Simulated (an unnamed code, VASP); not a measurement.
## One calculation of N, two programs

INCAR

```
PREC = Accurate ; ENCUT = 520
EDIFF = 1E-6 ; ISMEAR = 0
SIGMA = 0.15 ; LREAL = False
LASPH = True ; NELM = 100
ALGO = Normal ; ISIF = 2
LWAVE = False ; LCHARG = True
GGA = CA ; LELF = True
LVHAR = True ; NBANDS = 12
```

File KPOINTS:

```
Automatic mesh
0
Gamma
  15 15 8
```

POSCAR

```
N
1.0
    3.4838415837      0.0000000000      0.0000000000
   -1.7419207918      3.0170953142      0.0000000000
    0.0000000000      0.0000000000      5.8900000000
N
2
Direct
    0.3333333333      0.6666666667      0.2500000000
    0.6666666667      0.3333333333      0.7500000000
```

Input for the unnamed code:

```yaml
crystal:
  lattice:
    - [3.4838415837, 0.0, 0.0]
    - [-1.7419207918, 3.0170953142, 0.0]
    - [0.0, 0.0, 5.89]
  atoms:
    - { symbol: "N", position: [0.3333333333, 0.6666666667, 0.25] }
    - { symbol: "N", position: [0.6666666667, 0.3333333333, 0.75] }
basis:
  ecutwfc: 420
kpoints:
  mp_grid: { grid: [15, 15, 8] }
hamiltonian:
  xc: lda
scf:
  occupations: { method: gaussian, width: 0.15 }
output:
  forces: true
  stress: true
  eigenvalues: true
```

Change from the starting cell: strain -0.040 along x and y, +0.000 along z, atoms carried along.

Alike in both runs: task single point; functional LDA; k mesh 15 × 15 × 8; occupations gaussian, width 0.15 eV; no spin polarisation.

|  | VASP | unnamed code |
| --- | --- | --- |
| version | VASP 6.6.1 | unnamed code |
| potentials or method | VASP PAW LDA potentials, release 64 (N) | scalar-relativistic, plane waves, PAW |
| plane-wave cutoff (eV) | 520 | 420 |
| valence electrons in the cell | 10 | 10 |

|  | VASP | unnamed code | unnamed code less VASP |
| --- | --- | --- | --- |
| gap on the k mesh at the Fermi level (eV) | none | none | - |
| pressure (GPa) | -10.1 | -10.0 | +0.14 |
| traceless stress, the component that is largest in VASP (GPa) | 0.86 | 0.85 | -0.010 |

LDA's correlation is that of Perdew and Zunger in VASP and of Perdew and Wang (1992) in the unnamed code. A gap of «none» marks a metal or a gap that the smearing closes.
